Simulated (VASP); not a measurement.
# As in VASP: single point with PBE+D4

Aim: the single point of As with PBE+D4.

All numbers are computed with VASP 6.6.1; they aren't measurements. Logs are shortened: lines on timing, memory, paths and dates and some standing lists are left out, and cuts for length are marked.

## Step 1: The cell of the first run

The cell holds a slab with vacuum, 2 atoms: a = 3.611 Å, b = 3.611 Å, c = 22.500 Å, α = 90.00°, β = 90.00°, γ = 120.00°.

## Step 2: Single point, PBE+D4

INCAR

```
SYSTEM = As
PREC = Accurate
ENCUT = 400
EDIFF = 1E-6
ISMEAR = 0
SIGMA = 0.04
LREAL = .FALSE.
LASPH = .TRUE.
NELM = 120
ALGO = Normal
ISIF = 2
LWAVE = .FALSE.
LCHARG = .FALSE.
LDIPOL = .TRUE.
IDIPOL = 3
DIPOL = 0.5 0.5 0.625
GGA = PE
IVDW = 13
NBANDS = 12
GGA_COMPAT = .FALSE.
NELMDL = -8
```

KPOINTS

```
regular mesh
0
G
  12 12 1
  0 0 0
```

POSCAR

```
As
1.0
    3.6114956364      0.0000000000      0.0000000000
   -1.8057478182      3.1276469668      0.0000000000
    0.0000000000      0.0000000000     22.5000000000
As
2
Direct
    0.3333333333      0.6666666667      0.5946984928
    0.0000000000      0.0000000000      0.6560421299
```

Potentials or basis: VASP PAW PBE potentials, release 64 (As).

Run with:

```bash
> cat potpaw_PBE.64/As/POTCAR > POTCAR
> mpirun -np 1 vasp_std > vasp.out
```

OUTCAR:

```text
SYSTEM = As
   PREC = Accurate
   ENCUT = 400
   EDIFF = 1E-6
   ISMEAR = 0
   LREAL = .FALSE.
   LASPH = .TRUE.
   NELM = 120
   ISIF = 2
   GGA = PE
   IVDW = 13
   NELMDL = -8

 ion  position               nearest neighbor table
   1  0.333  0.667  0.595-   2 2.50   2 2.50   2 2.50
   2  0.000  0.000  0.656-   1 2.50   1 2.50   1 2.50

  LATTYP: Found a hexagonal cell.
 ALAT       =     3.6114956364
 C/A-ratio  =     6.2301058246

  Lattice vectors:

 A1 = (   3.6114956364,   0.0000000000,   0.0000000000)
 A2 = (  -1.8057478182,   3.1276469668,   0.0000000000)
 A3 = (   0.0000000000,   0.0000000000,  22.5000000000)

Analysis of symmetry for initial positions (statically):
=====================================================================
 Subroutine PRICEL returns:
 Original cell was already a primitive cell.

 Routine SETGRP: Setting up the symmetry group for a
 hexagonal supercell.

 Subroutine GETGRP returns: Found 12 space group operations
 (whereof  6 operations were pure point group operations)
 out of a pool of 24 trial point group operations.

The static configuration has the point symmetry C_3v.
 The point group associated with its full space group is D_3d.

Analysis of symmetry for dynamics (positions and initial velocities):
=====================================================================
 Subroutine PRICEL returns:
 Original cell was already a primitive cell.

 Routine SETGRP: Setting up the symmetry group for a
 hexagonal supercell.

 Subroutine GETGRP returns: Found 12 space group operations
 (whereof  6 operations were pure point group operations)
 out of a pool of 24 trial point group operations.

The dynamic configuration has the point symmetry C_3v.
 The point group associated with its full space group is D_3d.

 Subroutine INISYM returns: Found 12 space group operations
 (whereof  6 operations are pure point group operations),
 and found     1 'primitive' translations

----------------------------------------------------------------------------------------

                                     Primitive cell

  volume of cell :     254.1484

  direct lattice vectors                    reciprocal lattice vectors
     3.611495636  0.000000000  0.000000000     0.276893592  0.159864590  0.000000000
    -1.805747818  3.127646967  0.000000000     0.000000000  0.319729180  0.000000000
     0.000000000  0.000000000 22.500000000     0.000000000  0.000000000  0.044444444

  length of vectors
     3.611495636  3.611495636 22.500000000     0.319729180  0.319729180  0.044444444

  position of ions in fractional coordinates (direct lattice)
     0.333333333  0.666666667  0.594698493
     0.000000000  0.000000000  0.656042130

  ion indices of the primitive-cell ions
   primitive index   ion index
                 1           1
                 2           2

----------------------------------------------------------------------------------------

 KPOINTS: regular mesh

Automatic generation of k-mesh.
 Grid dimensions read from file:
 generate k-points for:   12   12    1

 Generating k-lattice:

  Cartesian coordinates                     Fractional coordinates (reciprocal lattice)
     0.023074466  0.013322049  0.000000000     0.083333333 -0.000000000  0.000000000
     0.000000000  0.026644098  0.000000000     0.000000000  0.083333333  0.000000000
     0.000000000  0.000000000  0.044444444     0.000000000  0.000000000  1.000000000

  Length of vectors
     0.026644098  0.026644098  0.044444444

  Shift w.r.t. Gamma in fractional coordinates (k-lattice)
     0.000000000  0.000000000  0.000000000

 Subroutine IBZKPT returns following result:
 ===========================================

 Found     19 irreducible k-points:

 Following reciprocal coordinates:
            Coordinates               Weight
  0.000000  0.000000  0.000000      1.000000
  0.083333 -0.000000  0.000000      6.000000
  0.166667  0.000000  0.000000      6.000000
  0.250000  0.000000  0.000000      6.000000
  0.333333 -0.000000  0.000000      6.000000
  0.416667  0.000000  0.000000      6.000000
[... 11 lines left out ...]
  0.333333  0.250000  0.000000     12.000000
  0.333333  0.333333  0.000000      2.000000
   k-points           NKPTS =     19   k-points in BZ     NKDIM =     19   number of bands    NBANDS=     12
   number of dos      NEDOS =    301   number of ions     NIONS =      2
   total plane-waves  NPLWV =  86400
   dimension x,y,z NGX =    24 NGY =   24 NGZ =  150
   dimension x,y,z NGXF=    48 NGYF=   48 NGZF=  300
   ions per type =               2
   NGX,Y,Z   is equivalent  to a cutoff of  11.05, 11.05, 11.08 a.u.
   NGXF,Y,Z  is equivalent  to a cutoff of  22.10, 22.10, 22.17 a.u.
 SYSTEM =  As
   PREC   = accura    normal or accurate (medium, high low for compatibility)
   ISTART =      0    job   : 0-new  1-cont  2-samecut
   ICHARG =      2    charge: 1-file 2-atom 10-const
   ISPIN  =      1    spin polarized calculation?
   LNONCOLLINEAR =      F non collinear calculations
   LSORBIT =      F    spin-orbit coupling
   LASPH  =      T    aspherical Exc in radial PAW
   ENCUT  =  400.0 eV  29.40 Ry    5.42 a.u.   5.89  5.89 36.69*2*pi/ulx,y,z
   NELM   =    120;   NELMIN=  2; NELMDL= -8     # of ELM steps
   EDIFF  = 0.1E-05   stopping-criterion for ELM
   LREAL  =      F    real-space projection
   EDIFFG = 0.1E-04   stopping-criterion for IOM
   NSW    =      0    number of steps for IOM
   IBRION =     -1    ionic relax: 0-MD 1-quasi-New 2-CG
   NFREE  =      0    steps in history (QN), initial steepest desc. (CG)
   ISIF   =      2    stress and relaxation
   ISYM   =      2    0-nonsym 1-usesym 2-fastsym
   POTIM  = 0.5000    time-step for ionic-motion
   TEBEG  =    0.0;   TEEND  =   0.0 temperature during run
   PSTRESS=    0.0 pullay stress
   NELECT =      10.0000    total number of electrons
   NUPDOWN=      -1.0000    fix difference up-down
   EMIN   =  10.00;   EMAX   =-10.00  energy-range for DOS
   EFERMI =   0.00;   METHOD = LEGACY
   ISMEAR =     0;   SIGMA  =   0.04  broadening in eV -4-tet -1-fermi 0-gaus
   EFERMI_NEDOS =   21; number of points for ismear=-14 and -15
   IALGO  =     38    algorithm
   IMIX   =      4    mixing-type and parameters
     AMIX     =   0.40;   BMIX     =  1.00
     AMIX_MAG =   1.60;   BMIX_MAG =  1.00
  volume/ion in A,a.u.               =     127.07       857.54
  Fermi-wavevector in a.u.,A,eV,Ry     =   0.556817  1.052231  4.218419  0.310045
  Thomas-Fermi vector in A             =   1.591146
   LORBIT       =      0    0 simple, 1 ext, 2 COOP (PROOUT), +10 PAW based schemes
   GGA     = PE    functional components
   LHFCALC =     F    Hartree Fock is set to
   AEXX    =    0.0000 exact exchange contribution
   IVDW    =    13    specifies the selected vdW correction
   LEPSILON=     F    determine dielectric tensor
   LRPA    =     F    only Hartree local field effects (RPA)
 non-spin polarized calculation
 Gauss-broadening in eV      SIGMA  =   0.04
  energy-cutoff  :      400.00
  volume of cell :      254.15
 maximum number of plane-waves:      4636
 NGX is ok and might be reduce to    24

 number of electron      10.0000000 magnetization

 dipolmoment           0.000000      0.000000     -0.000000 electrons x Angstroem

 number of electron       9.9999997 magnetization

 dipolmoment           0.000000      0.000000      0.000002 electrons x Angstroem

 Free energy of the ion-electron system (eV)
  ---------------------------------------------------
  ext. energy  EPLUGINS =         0.00000000
  ---------------------------------------------------
  free energy    TOTEN  =        -9.33177615 eV

  energy without entropy =       -9.33177615  energy(sigma->0) =       -9.33177615

 E-fermi :  -3.6024     XC(G=0):  -2.3230

 val. band max:       -3.7908769599   @ k =   0.0000   0.0000   0.0000
 cond. band min:      -2.1011512569   @ k =   0.3333  -0.0000   0.0000
 fundamental gap:      1.6897257030
 Fermi energy:        -3.6024437235

 k-point     1 :       0.0000    0.0000    0.0000
  band No.  band energies     occupation
      1     -17.2140      2.00000
      2     -10.8353      2.00000
      3      -4.2073      2.00000
      4      -3.7909      2.00000
      5      -3.7909      2.00000
      6      -1.8502      0.00000
      7      -0.2484      0.00000
      8      -0.2484      0.00000
      9       1.1502      0.00000
     10       1.3831      0.00000
     11       1.9790      0.00000
     12       2.4129      0.00000

 k-point     2 :       0.0833   -0.0000    0.0000
  band No.  band energies     occupation
      1     -17.1222      2.00000
      2     -10.8258      2.00000
      3      -4.6772      2.00000
      4      -4.1643      2.00000
      5      -3.9951      2.00000
      6      -1.2159      0.00000
      7      -0.3586      0.00000
      8      -0.0347      0.00000
      9       1.2772      0.00000
     10       1.4926      0.00000
     11       2.0848      0.00000
     12       2.5224      0.00000

 k-point     3 :       0.1667    0.0000    0.0000
  band No.  band energies     occupation
      1     -16.8496      2.00000
      2     -10.8469      2.00000
      3      -5.9776      2.00000
      4      -4.4489      2.00000
      5      -4.0746      2.00000
      6      -1.4882      0.00000
      7       0.3278      0.00000
      8       0.3911      0.00000
      9       1.6029      0.00000
     10       1.8253      0.00000
     11       2.3918      0.00000
     12       2.8352      0.00000
[... 211 lines left out ...]
 k-point    18 :       0.3333    0.2500    0.0000
  band No.  band energies     occupation
      1     -14.3098      2.00000
      2     -13.0879      2.00000
      3      -7.8782      2.00000
      4      -6.1536      2.00000
      5      -5.2412      2.00000
      6      -1.4160      0.00000
      7       0.4197      0.00000
      8       0.9695      0.00000
      9       3.9840      0.00000
     10       4.6366      0.00000
     11       4.8497      0.00000
     12       5.2858      0.00000

 k-point    19 :       0.3333    0.3333    0.0000
  band No.  band energies     occupation
      1     -13.6845      2.00000
      2     -13.6845      2.00000
      3      -8.1077      2.00000
      4      -5.6785      2.00000
      5      -5.6785      2.00000
      6      -1.6567      0.00000
      7       0.8945      0.00000
      8       0.8945      0.00000
      9       4.3637      0.00000
     10       5.1383      0.00000
     11       5.1383      0.00000
     12       5.9259      0.00000

------------------------ aborting loop because EDIFF is reached ----------------------------------------

 vacuum level on the upper side and lower side of the slab       (xc-potential included)        -0.007        -0.007

  DFT-D4 for vdW energy calculation

  Edisp (eV):   -0.48311

  FORCE on cell =-STRESS in cart. coord.  units (eV):
  Direction    XX          YY          ZZ          XY          YZ          ZX
  --------------------------------------------------------------------------------------
  -------------------------------------------------------------------------------------
  Total      -0.44679    -0.44679     0.21917     0.00000    -0.00000    -0.00000
  in kB      -2.81663    -2.81663     1.38166     0.00000    -0.00000    -0.00000
  external pressure =       -1.42 kB  Pullay stress =        0.00 kB

 VOLUME and BASIS-vectors are now :
 -----------------------------------------------------------------------------
  energy-cutoff  :      400.00
  volume of cell :      254.15
      direct lattice vectors                 reciprocal lattice vectors
     3.611495636  0.000000000  0.000000000     0.276893592  0.159864590  0.000000000
    -1.805747818  3.127646967  0.000000000     0.000000000  0.319729180  0.000000000
     0.000000000  0.000000000 22.500000000     0.000000000  0.000000000  0.044444444

 POSITION                                       TOTAL-FORCE (eV/Angst)
 -----------------------------------------------------------------------------------
     -0.00000      2.08510     13.38072        -0.000000      0.000000     -0.157430
      0.00000      0.00000     14.76095         0.000000     -0.000000      0.157430
 -----------------------------------------------------------------------------------
    total drift:                                0.000000     -0.000000      0.000010

  FREE ENERGIE OF THE ION-ELECTRON SYSTEM (eV)
  ---------------------------------------------------
  free  energy   TOTEN  =        -9.8148851708 eV

  energy  without entropy=       -9.8148851708  energy(sigma->0) =       -9.81488517

 vacuum level on the upper side and lower side of the slab         1.656         1.657
```

It took 54 s on 1 thread of Intel Xeon (Emerald Rapids), shared host; peak memory 0.27 GiB.

What came out:

```
Free energy                : -9.8149 eV
Largest force              : 0.157 eV/Å
Band gap on the k mesh     : 1.69 eV (least direct gap 1.94 eV)
Dispersion energy per atom : -0.242 eV
```

Forces on the atoms (eV/Å):
```
As   0.000  0.000 -0.157
As   0.000  0.000  0.157
```

Levels at points of the mesh, in eV from the valence-band top:
| k point | band 3 | band 4 | band 5 | band 6 | band 7 | band 8 |
| --- | --- | --- | --- | --- | --- | --- |
| (0.00, 0.00, 0.00) | -0.42 | 0.00 | 0.00 | 1.94 | 3.54 | 3.54 |
| (0.50, 0.00, 0.00) | -3.31 | -1.86 | -1.46 | 2.01 | 3.28 | 4.62 |
